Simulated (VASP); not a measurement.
The system is Ti.

```
CELL_PARAMETERS angstrom
4.60000 0.00000 0.00000
-2.30000 3.98372 0.00000
0.00000 0.00000 2.82000
ATOMIC_POSITIONS crystal
Ti 0.00000 0.00000 0.00000
Ti 0.33333 0.66667 0.50000
Ti 0.66667 0.33333 0.50000
```

This isn't the form of Ti at room conditions, which is hcp.

Base run:

| Item | Value |
| --- | --- |
| Program | VASP 6.6.1 |
| Functional | r2SCAN |
| Potentials or basis | VASP PAW PBE potentials, release 64 (Ti_sv) |
| Cutoff | 550 eV |
| k mesh | 7 × 7 × 10 |
| Occupations | fermi-dirac, width 0.1 eV |
| Spin | no spin polarisation |

Its results: band gap on the k mesh zero (bands 18 and 19 overlap by 0.20 eV); pressure -1.0 GPa.

The run is repeated on the same cell with these changes: k mesh from 7 × 7 × 10 to 3 × 3 × 4. What comes out?

Band gap on the k mesh zero (bands 18 and 19 overlap by 0.16 eV); pressure -1.8 GPa.

Caveats: some runs use coarse meshes; the PAW data sets were made with another functional, which shifts forces and pressure a little.

Timing: of two timed runs behind this (r2SCAN single point; inputs of 3 atoms), the shorter needed 2 min of wall time and the longer 3.7 min, on one MPI rank of Intel Xeon 8481C. Launch command: `mpirun -np 1 vasp_std > vasp.out`. The hosts were shared with other jobs, which can slow a run.
